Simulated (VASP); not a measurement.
Set up this calculation in VASP 6.6.1, as the native input.

```
Task                   : single point
Functional             : PBE
Potentials or basis    : VASP PAW PBE potentials, release 64 (Zn, Cl)
Cutoff                 : 520 eV
k mesh                 : 6 × 6 × 6
Occupations            : gaussian, width 0.1 eV
Spin                   : no spin polarisation
Dipole correction      : no
Further INCAR settings : ALGO = Normal; EDIFF = 1e-07; NBANDS = 16
```

The structure of ZnCl lies in POSCAR:

```
ZnCl
1.0
    0.0000000000      3.0685455643      3.0685455643
    3.0685455643      0.0000000000      3.0685455643
    3.0685455643      3.0685455643      0.0000000000
Zn Cl
1 1
Direct
    0.0000000000      0.0000000000      0.0000000000
    0.7500000000      0.7500000000      0.7500000000
```

The input as run:

INCAR

```
ALGO = Normal
EDIFF = 1E-7
ENCUT = 520
GGA = PE
ISIF = 2
ISMEAR = 0
LASPH = T
LCHARG = F
LREAL = F
LWAVE = F
NBANDS = 16
NELM = 100
PREC = Accurate
SIGMA = 0.1
```

KPOINTS

```
k-points
0
Gamma
  6 6 6
```

Potentials or basis: VASP PAW PBE potentials, release 64 (Zn, Cl).

Launch:

```console
$ cat potpaw_PBE.64/Zn/POTCAR potpaw_PBE.64/Cl/POTCAR > POTCAR
$ mpirun -np 1 vasp_std > vasp.out
```

Results of the run:

* Pressure: 0.3 GPa
* Band gap on the k mesh: zero (an odd number of electrons rules out a gap without spin polarisation)

Caveat: an odd number of electrons without spin polarisation forces a metal; a magnetic or distorted state may lie lower.

It took 7.1 s on 1 thread of Intel Xeon 8481C (shared host), peak memory 0.18 GiB.
